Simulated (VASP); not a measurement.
A run of VASP 6.6.1 is set up as follows.

File INCAR:

```
PREC = Accurate ; ENCUT = 520
EDIFF = 1E-6 ; ISMEAR = 0
SIGMA = 0.15 ; LREAL = False
LASPH = True ; NELM = 80
ALGO = Normal ; ISIF = 2
LWAVE = False ; LCHARG = False
GGA = PS ; NBANDS = 18
```

Contents of KPOINTS:

```
regular mesh
0
Gamma
  14 14 14
```

POSCAR

```
BiTe
1.0
    0.0000000000      3.2350000000      3.2350000000
    3.2350000000      0.0000000000      3.2350000000
    3.2350000000      3.2350000000      0.0000000000
Bi Te
1 1
Direct
    0.0000000000      0.0000000000      0.0000000000
    0.4536321484      0.5463678516      0.4536321484
```

Potentials or basis: VASP PAW PBE potentials, release 64 (Bi_d, Te).

Launch:

```console
$ cat potpaw_PBE.64/Bi_d/POTCAR potpaw_PBE.64/Te/POTCAR > POTCAR
$ mpirun -np 1 vasp_std > vasp.out
```

Question: Predict the band gap on the k mesh.

Answer: Zero (an odd number of electrons rules out a gap without spin polarisation).

Question: Estimate the pressure.

Answer: -0.1 GPa.

Question: Estimate the largest force.

Answer: 0.826 eV/Å.

Stress tensor (GPa, compression positive):
```
-0.80  0.00  0.00
 0.00  1.27  0.00
 0.00  0.00 -0.80
```

Caveat: the cell differs from its parent crystal (all Te atoms moved -0.300 Å, as atom 2 along Cartesian [0 1 0]); the PAW data sets were made with another functional, which shifts forces and pressure a little; spin-orbit coupling is left out, which moves the levels of the heavy elements; an odd number of electrons without spin polarisation forces a metal; a magnetic or distorted state may lie lower.

Cost: the PBEsol single point behind this (2 atoms in its input) needed 88 s of wall time on one MPI rank of Intel Xeon 6975P-C (Granite Rapids). The host was shared, so the time is rough.
